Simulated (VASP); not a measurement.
# Ta4O (P4/mmm) in VASP: relaxation of cell and atoms with PBEsol

Aim: the relaxation of cell and atoms of Ta4O with PBEsol.

All numbers are computed with VASP 6.6.1; they aren't measurements. Logs are shortened: lines on timing, memory, paths and dates and some standing lists are left out, and cuts for length are marked.

**1. The cell of the first run**

Symmetry: P4/mmm, No. 123, tetragonal system. Conventional cell: a = 3.257 Å, b = 3.257 Å, c = 7.409 Å, α = 90.00°, β = 90.00°, γ = 90.00°. Within 3.3 Å of Ta (site symmetry 4/mmm) lie 4 O at 2.30 Å and 12 Ta at 3.12 to 3.26 Å. Within 2.9 Å of Ta (site symmetry 4mm) lie 1 O at 2.10 Å and 4 Ta at 2.81 Å. Ta (site symmetry 4/mmm) has 14 Ta at 2.81 to 3.70 Å within 3.8 Å. Within 2.8 Å of O (site symmetry 4/mmm) lie 6 Ta at 2.10 to 2.30 Å.

**2. Relaxation of cell and atoms, PBEsol**

Contents of INCAR:

```
PREC = Accurate
ENCUT = 600
EDIFF = 1E-6
ISMEAR = 0
SIGMA = 0.1
LREAL = False
LASPH = True
NELM = 60
ALGO = Normal
ISIF = 3
LWAVE = False
LCHARG = False
GGA = PS
IBRION = 2
NSW = 100
EDIFFG = -0.05
```

Contents of KPOINTS:

```
regular mesh
0
Gamma
  6 6 4
```

Contents of POSCAR:

```
Ta4O
1.0
    3.2574970000      0.0000000000      0.0000000000
    0.0000000000      3.2574970000      0.0000000000
    0.0000000000      0.0000000000      7.4093410000
Ta O
4 1
Direct
    0.0000000000      0.0000000000      0.5000000000
    0.5000000000      0.5000000000      0.7831580000
    0.5000000000      0.5000000000      0.2168420000
    0.0000000000      0.0000000000      0.0000000000
    0.5000000000      0.5000000000      0.5000000000
```

Potentials or basis: VASP PAW PBE potentials, release 64 (Ta_pv, O).

Launch:

```sh
cat potpaw_PBE.64/Ta_pv/POTCAR potpaw_PBE.64/O/POTCAR > POTCAR
mpirun -np 1 vasp_std > vasp.out
```

OUTCAR:

```text
PREC = Accurate
   ENCUT = 600
   EDIFF = 1E-6
   ISMEAR = 0
   LREAL = False
   LASPH = True
   NELM = 60
   ISIF = 3
   GGA = PS
   IBRION = 2
   NSW = 100
   EDIFFG = -0.05

 ion  position               nearest neighbor table
   1  0.000  0.000  0.500-   5 2.30   5 2.30   5 2.30   5 2.30   3 3.12   3 3.12   2 3.12   3 3.12
                             2 3.12   2 3.12   3 3.12   2 3.12
   2  0.500  0.500  0.783-   5 2.10   4 2.81   4 2.81   4 2.81   4 2.81   1 3.12   1 3.12   1 3.12
                             1 3.12   3 3.21
   3  0.500  0.500  0.217-   5 2.10   4 2.81   4 2.81   4 2.81   4 2.81   1 3.12   1 3.12   1 3.12
                             1 3.12   2 3.21
   4  0.000  0.000  0.000-   2 2.81   3 2.81   2 2.81   3 2.81   2 2.81   3 2.81   2 2.81   3 2.81

   5  0.500  0.500  0.500-   2 2.10   3 2.10   1 2.30   1 2.30   1 2.30   1 2.30

  LATTYP: Found a simple tetragonal cell.
 ALAT       =     3.2574970000
 C/A-ratio  =     2.2745503680

  Lattice vectors:

 A1 = (   3.2574970000,   0.0000000000,   0.0000000000)
 A2 = (   0.0000000000,   3.2574970000,   0.0000000000)
 A3 = (   0.0000000000,   0.0000000000,   7.4093410000)

Analysis of symmetry for initial positions (statically):
=====================================================================
 Subroutine PRICEL returns:
 Original cell was already a primitive cell.

 Routine SETGRP: Setting up the symmetry group for a
 simple tetragonal supercell.

 Subroutine GETGRP returns: Found 16 space group operations
 (whereof 16 operations were pure point group operations)
 out of a pool of 16 trial point group operations.

The static configuration has the point symmetry D_4h.

Analysis of symmetry for dynamics (positions and initial velocities):
=====================================================================
 Subroutine PRICEL returns:
 Original cell was already a primitive cell.

 Routine SETGRP: Setting up the symmetry group for a
 simple tetragonal supercell.

 Subroutine GETGRP returns: Found 16 space group operations
 (whereof 16 operations were pure point group operations)
 out of a pool of 16 trial point group operations.

The dynamic configuration has the point symmetry D_4h.

 Subroutine INISYM returns: Found 16 space group operations
 (whereof 16 operations are pure point group operations),
 and found     1 'primitive' translations

----------------------------------------------------------------------------------------

                                     Primitive cell

  volume of cell :      78.6226

  direct lattice vectors                    reciprocal lattice vectors
     3.257497000  0.000000000  0.000000000     0.306984166  0.000000000  0.000000000
     0.000000000  3.257497000  0.000000000     0.000000000  0.306984166  0.000000000
     0.000000000  0.000000000  7.409341000     0.000000000  0.000000000  0.134964769

  length of vectors
     3.257497000  3.257497000  7.409341000     0.306984166  0.306984166  0.134964769

  position of ions in fractional coordinates (direct lattice)
     0.000000000  0.000000000  0.500000000
     0.500000000  0.500000000  0.783158000
     0.500000000  0.500000000  0.216842000
     0.000000000  0.000000000  0.000000000
     0.500000000  0.500000000  0.500000000

  ion indices of the primitive-cell ions
   primitive index   ion index
                 1           1
                 2           2
                 3           3
                 4           4
                 5           5

----------------------------------------------------------------------------------------

 KPOINTS: regular mesh

Automatic generation of k-mesh.
 Grid dimensions read from file:
 generate k-points for:    6    6    4

 Generating k-lattice:

  Cartesian coordinates                     Fractional coordinates (reciprocal lattice)
     0.051164028  0.000000000  0.000000000     0.166666667  0.000000000  0.000000000
     0.000000000  0.051164028  0.000000000     0.000000000  0.166666667  0.000000000
     0.000000000  0.000000000  0.033741192     0.000000000  0.000000000  0.250000000

  Length of vectors
     0.051164028  0.051164028  0.033741192

  Shift w.r.t. Gamma in fractional coordinates (k-lattice)
     0.000000000  0.000000000  0.000000000

 Subroutine IBZKPT returns following result:
 ===========================================

 Found     30 irreducible k-points:

 Following reciprocal coordinates:
            Coordinates               Weight
  0.000000  0.000000  0.000000      1.000000
  0.166667  0.000000  0.000000      4.000000
  0.333333  0.000000  0.000000      4.000000
  0.500000  0.000000  0.000000      2.000000
  0.166667  0.166667  0.000000      4.000000
  0.333333  0.166667  0.000000      8.000000
[... 16 lines left out ...]
  0.333333  0.000000  0.500000      4.000000
  0.500000  0.000000  0.500000      2.000000
 [... further k-points ...]
   k-points           NKPTS =     30   k-points in BZ     NKDIM =     30   number of bands    NBANDS=     30
   number of dos      NEDOS =    301   number of ions     NIONS =      5
   total plane-waves  NPLWV =  47040
   dimension x,y,z NGX =    28 NGY =   28 NGZ =   60
   dimension x,y,z NGXF=    56 NGYF=   56 NGZF=  120
   ions per type =               4   1
   NGX,Y,Z   is equivalent  to a cutoff of  14.29, 14.29, 13.46 a.u.
   NGXF,Y,Z  is equivalent  to a cutoff of  28.58, 28.58, 26.92 a.u.
 SYSTEM =  unknown system
   PREC   = accura    normal or accurate (medium, high low for compatibility)
   ISTART =      0    job   : 0-new  1-cont  2-samecut
   ICHARG =      2    charge: 1-file 2-atom 10-const
   ISPIN  =      1    spin polarized calculation?
   LNONCOLLINEAR =      F non collinear calculations
   LSORBIT =      F    spin-orbit coupling
   LASPH  =      T    aspherical Exc in radial PAW
   ENCUT  =  600.0 eV  44.10 Ry    6.64 a.u.   6.51  6.51 14.80*2*pi/ulx,y,z
   NELM   =     60;   NELMIN=  2; NELMDL= -5     # of ELM steps
   EDIFF  = 0.1E-05   stopping-criterion for ELM
   LREAL  =      F    real-space projection
   EDIFFG = -.5E-01   stopping-criterion for IOM
   NSW    =    100    number of steps for IOM
   IBRION =      2    ionic relax: 0-MD 1-quasi-New 2-CG
   NFREE  =      1    steps in history (QN), initial steepest desc. (CG)
   ISIF   =      3    stress and relaxation
   ISYM   =      2    0-nonsym 1-usesym 2-fastsym
   POTIM  = 0.5000    time-step for ionic-motion
   TEBEG  =    0.0;   TEEND  =   0.0 temperature during run
   PSTRESS=    0.0 pullay stress
   NELECT =      50.0000    total number of electrons
   NUPDOWN=      -1.0000    fix difference up-down
   EMIN   =  10.00;   EMAX   =-10.00  energy-range for DOS
   EFERMI =   0.00;   METHOD = LEGACY
   ISMEAR =     0;   SIGMA  =   0.10  broadening in eV -4-tet -1-fermi 0-gaus
   EFERMI_NEDOS =   21; number of points for ismear=-14 and -15
   IALGO  =     38    algorithm
   IMIX   =      4    mixing-type and parameters
     AMIX     =   0.40;   BMIX     =  1.00
     AMIX_MAG =   1.60;   BMIX_MAG =  1.00
  volume/ion in A,a.u.               =      15.72       106.11
  Fermi-wavevector in a.u.,A,eV,Ry     =   1.407826  2.660405 26.966391  1.981974
  Thomas-Fermi vector in A             =   2.530046
   LORBIT       =      0    0 simple, 1 ext, 2 COOP (PROOUT), +10 PAW based schemes
   GGA     = PS    functional components
   LHFCALC =     F    Hartree Fock is set to
   AEXX    =    0.0000 exact exchange contribution
   IVDW    =     0    specifies the selected vdW correction
   LEPSILON=     F    determine dielectric tensor
   LRPA    =     F    only Hartree local field effects (RPA)
 conjugate gradient relaxation of ions
 non-spin polarized calculation
 Gauss-broadening in eV      SIGMA  =   0.10
  energy-cutoff  :      600.00
  volume of cell :       78.62
 maximum number of plane-waves:      2653
 NGX is ok and might be reduce to    28

--------------------------------------- Ionic step        1  -------------------------------------------

 number of electron      50.0000006 magnetization

 Free energy of the ion-electron system (eV)
  ---------------------------------------------------
  ext. energy  EPLUGINS =         0.00000000
  ---------------------------------------------------
  free energy    TOTEN  =       -58.47506333 eV

  energy without entropy =      -58.46283117  energy(sigma->0) =      -58.46894725

------------------------ aborting loop because EDIFF is reached ----------------------------------------

  FORCE on cell =-STRESS in cart. coord.  units (eV):
  Direction    XX          YY          ZZ          XY          YZ          ZX
  --------------------------------------------------------------------------------------
  -------------------------------------------------------------------------------------
  Total       -3.7891346     -3.7891346     -3.8907528      0.0000000     -0.0000000      0.0000000
  in kB      -77.2152329    -77.2152329    -79.2860156      0.0000000     -0.0000000      0.0000000
  external PRESSURE =     -77.9054938 kB  Pullay stress =       0.0000000 kB

 VOLUME and BASIS-vectors are now :
 -----------------------------------------------------------------------------
  energy-cutoff  :      600.00
  volume of cell :       78.62
      direct lattice vectors                 reciprocal lattice vectors
     3.257497000  0.000000000  0.000000000     0.306984166  0.000000000  0.000000000
     0.000000000  3.257497000  0.000000000     0.000000000  0.306984166  0.000000000
     0.000000000  0.000000000  7.409341000     0.000000000  0.000000000  0.134964769
[... 235 lines left out ...]
 POSITION                                       TOTAL-FORCE (eV/Angst)
 -----------------------------------------------------------------------------------
      0.00000     -0.00000      3.67856         0.000000      0.000000      0.000000
      1.60424      1.60424      5.75938         0.000000      0.000000     -0.112093
      1.60424      1.60424      1.59773         0.000000     -0.000000      0.112093
      0.00000      0.00000      0.00000         0.000000      0.000000      0.000000
      1.60424      1.60424      3.67856         0.000000      0.000000      0.000000
 -----------------------------------------------------------------------------------
    total drift:                                0.000000      0.000000      0.000000

  FREE ENERGIE OF THE ION-ELECTRON SYSTEM (eV)
  ---------------------------------------------------
  free  energy   TOTEN  =       -58.5463104307 eV

  energy  without entropy=      -58.5363743324  energy(sigma->0) =      -58.54134238

--------------------------------------- Ionic step        8  -------------------------------------------

 number of electron      50.0000000 magnetization

 Free energy of the ion-electron system (eV)
  ---------------------------------------------------
  ext. energy  EPLUGINS =         0.00000000
  ---------------------------------------------------
  free energy    TOTEN  =       -58.54698288 eV

  energy without entropy =      -58.53788460  energy(sigma->0) =      -58.54243374

 E-fermi :   6.5821     XC(G=0): -12.9138

 val. band max:        6.5190445354   @ k =   0.0000   0.0000   0.0000
 cond. band min:       6.6249519127   @ k =   0.3333   0.1667   0.0000
 fundamental gap:      0.1059073773
 Fermi energy:         6.5821414915

 k-point     1 :       0.0000    0.0000    0.0000
  band No.  band energies     occupation
      1     -28.8456      2.00000
      2     -28.8456      2.00000
      3     -28.5587      2.00000
      4     -28.0120      2.00000
      5     -27.8879      2.00000
      6     -27.6606      2.00000
[... 781 lines left out ...]
     29       8.4653      0.00000
     30       8.8885      0.00000

 [... further k-points ...]
[... 5 lines left out ...]
  --------------------------------------------------------------------------------------
  -------------------------------------------------------------------------------------
  Total       -0.1555703     -0.1555703     -0.2194487      0.0000000      0.0000000      0.0000000
  in kB       -3.2826815     -3.2826815     -4.6305742      0.0000000      0.0000000      0.0000000
  external PRESSURE =      -3.7319791 kB  Pullay stress =       0.0000000 kB

 VOLUME and BASIS-vectors are now :
 -----------------------------------------------------------------------------
  energy-cutoff  :      600.00
  volume of cell :       75.93
      direct lattice vectors                 reciprocal lattice vectors
     3.208968013  0.000000000  0.000000000     0.311626665  0.000000000  0.000000000
     0.000000000  3.208968013  0.000000000     0.000000000  0.311626665  0.000000000
     0.000000000 -0.000000000  7.373571215     0.000000000 -0.000000000  0.135619494

 POSITION                                       TOTAL-FORCE (eV/Angst)
 -----------------------------------------------------------------------------------
      3.20897     -0.00000      3.68679         0.000000     -0.000000      0.000000
      1.60448      1.60448      5.76736         0.000000      0.000000     -0.047948
      1.60448      1.60448      1.60621         0.000000     -0.000000      0.047948
      3.20897     -0.00000      7.37357         0.000000     -0.000000      0.000000
      1.60448      1.60448      3.68679         0.000000     -0.000000      0.000000
 -----------------------------------------------------------------------------------
    total drift:                                0.000000      0.000000      0.000000

  FREE ENERGIE OF THE ION-ELECTRON SYSTEM (eV)
  ---------------------------------------------------
  free  energy   TOTEN  =       -58.5469828793 eV

  energy  without entropy=      -58.5378845980  energy(sigma->0) =      -58.54243374

 reached required accuracy - stopping structural energy minimisation
```

Wall time 4.1 min (1 thread of Intel Xeon Platinum 8488C (Sapphire Rapids), shared host); peak memory 0.26 GiB.

Results:

| Quantity | Value |
| --- | --- |
| Free energy | -58.5470 eV |
| Relaxed volume | 15.19 Å³/atom |
| Relaxed cell | a = 3.209 Å, b = 3.209 Å, c = 7.374 Å, α = 90.00°, β = 90.00°, γ = 90.00° |
| Space group after relaxing (to 0.1 Å) | P4/mmm (No. 123) |
| Energy gained by relaxing | 14.4 meV/atom |
| Ionic steps | 8 |
| Pressure after relaxing | -0.4 GPa |
| Largest force after relaxing | 0.048 eV/Å |
| Band gap on the k mesh | zero (bands 25 and 26 overlap by 0.52 eV) |

Forces in eV/Å, atoms in the order of the input:
```
Ta   0.000  0.000  0.000
Ta   0.000  0.000 -0.048
Ta   0.000  0.000  0.048
Ta   0.000  0.000  0.000
O    0.000  0.000  0.000
```

The path:
| step | energy change (eV) | largest force (eV/Å) | pressure (GPa) | volume (Å³) |
| --- | --- | --- | --- | --- |
| 1 | 0.0000 | 0.1463 | -7.79 | 78.62 |
| 2 | 0.2945 | 0.4965 | 21.91 | 70.24 |
| 3 | -0.0688 | 0.0096 | -0.24 | 75.97 |
| 4 | -0.0689 | 0.0056 | -0.07 | 75.90 |
| 5 | -0.0689 | 0.0029 | 0.11 | 75.85 |
| 6 | -0.0712 | 0.0981 | 0.21 | 75.75 |
| 7 | -0.0712 | 0.1121 | 0.23 | 75.74 |
| 8 | -0.0719 | 0.0479 | -0.37 | 75.93 |

Final structure:
```
Ta O
1.0
     3.20897    0.00000    0.00000
     0.00000    3.20897    0.00000
     0.00000    0.00000    7.37357
Ta O
4 1
Direct
  0.00000 0.00000 0.50000
  0.50000 0.50000 0.78217
  0.50000 0.50000 0.21783
  0.00000 0.00000 0.00000
  0.50000 0.50000 0.50000
```

Levels at points of the mesh, in eV from the Fermi level:
| k point | band 21 | band 22 | band 23 | band 24 | band 25 | band 26 | band 27 | band 28 | band 29 | band 30 |
| --- | --- | --- | --- | --- | --- | --- | --- | --- | --- | --- |
| (0.00, 0.00, 0.00) | -2.79 | -1.74 | -0.53 | -0.53 | -0.06 | 0.56 | 1.06 | 1.06 | 1.26 | 1.72 |
| (0.50, 0.00, 0.00) | -1.56 | -1.19 | -0.97 | -0.72 | 0.17 | 0.90 | 1.03 | 1.33 | 1.79 | 1.86 |
| (0.50, 0.50, 0.00) | -2.19 | -1.60 | -1.60 | -0.66 | -0.66 | 1.89 | 2.43 | 2.91 | 2.91 | 3.47 |
| (0.00, 0.00, 0.50) | -3.69 | -0.70 | -0.56 | -0.56 | 0.32 | 0.62 | 0.62 | 0.85 | 1.14 | 1.69 |
| (0.50, 0.00, 0.50) | -1.74 | -1.23 | -1.09 | -0.62 | -0.46 | 1.16 | 1.26 | 1.44 | 1.88 | 2.31 |
| (0.50, 0.50, 0.50) | -2.85 | -1.88 | -1.88 | 0.12 | 0.12 | 1.89 | 2.00 | 2.00 | 3.02 | 3.47 |

Caveat: the PAW data sets were made with another functional, which shifts forces and pressure a little; spin-orbit coupling is left out, which moves the levels of the heavy elements; the relaxation stopped at a loose force limit of 0.05 eV/Å, so its end isn't a converged minimum.

The gap in the log of VASP goes by the Fermi energy; the results here count the filled bands.